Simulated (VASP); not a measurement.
**CdO: elastic constants with PBEsol**

Crystal: CdO.

```
Cd O
1.0
     0.00000    2.31150    2.31150
     2.31150    0.00000    2.31150
     2.31150    2.31150    0.00000
Cd O
1 1
Direct
  0.00000 0.00000 0.00000
  0.50000 0.50000 0.50000
```

* Program: VASP 6.6.1
* Task: elastic constants
* Functional: PBEsol
* Potentials or basis: VASP PAW PBE potentials, release 64 (Cd, O)
* Cutoff: 600 eV
* k mesh: 18 × 18 × 18
* Occupations: fermi-dirac, width 0.05 eV
* Spin: no spin polarisation
* Dipole correction: no
* Ions in elastic constants: relaxed
* Further INCAR settings: ALGO = Normal; EDIFF = 1e-08; IBRION = 6; POTIM = 0.015; NSW = 1; ISIF = 3

```
Elastic constants C11, C12, C44                         : 291, 134, 44 GPa
Voigt bulk modulus                                      : 186 GPa
Highest phonon frequency at Γ, LO-TO splitting left out : 305 cm⁻¹
```

Phonon frequencies in cm⁻¹ (negative: imaginary):
| q point | frequencies |
| --- | --- |
| (0.000, 0.000, 0.000) | 0 0 0 305 305 305 |

Elastic tensor in Voigt notation (GPa, in the Cartesian axes of the cell as first typed):
```
291 134 134   0   0   0
134 291 134   0   0   0
134 134 291   0   0   0
  0   0   0  44   0   0
  0   0   0   0  44   0
  0   0   0   0   0  44
```

Clamped-ion elastic tensor (GPa):
```
291 134 134   0   0   0
134 291 134   0   0   0
134 134 291   0   0   0
  0   0   0  44   0   0
  0   0   0   0  44   0
  0   0   0   0   0  44
```

Wall time 27 min on 1 thread of Intel(R) Xeon(R) 6975P-C (Granite Rapids), with other jobs on the host, peak memory 1.1 GiB.

On the elastic constants: the cell is under a pressure of 8.8 GPa, the mean of the first three numbers on OUTCAR's first "in kB" line. By the convention of its IBRION = 6 tables, VASP leaves the pressure out of the nine constants of the upper-left block (C11, C12, …, C33). The slopes of stress against strain, which give the moduli and decide stability, include it. So 8.8 GPa was added to those nine, and the others, such as C44, are unchanged. That makes C11 291 GPa in place of 282, and the Voigt bulk modulus 186 GPa in place of 178.

Caveat: the cell is under stress, which shifts elastic constants; the PAW data sets were made with another functional, which shifts forces and pressure a little.
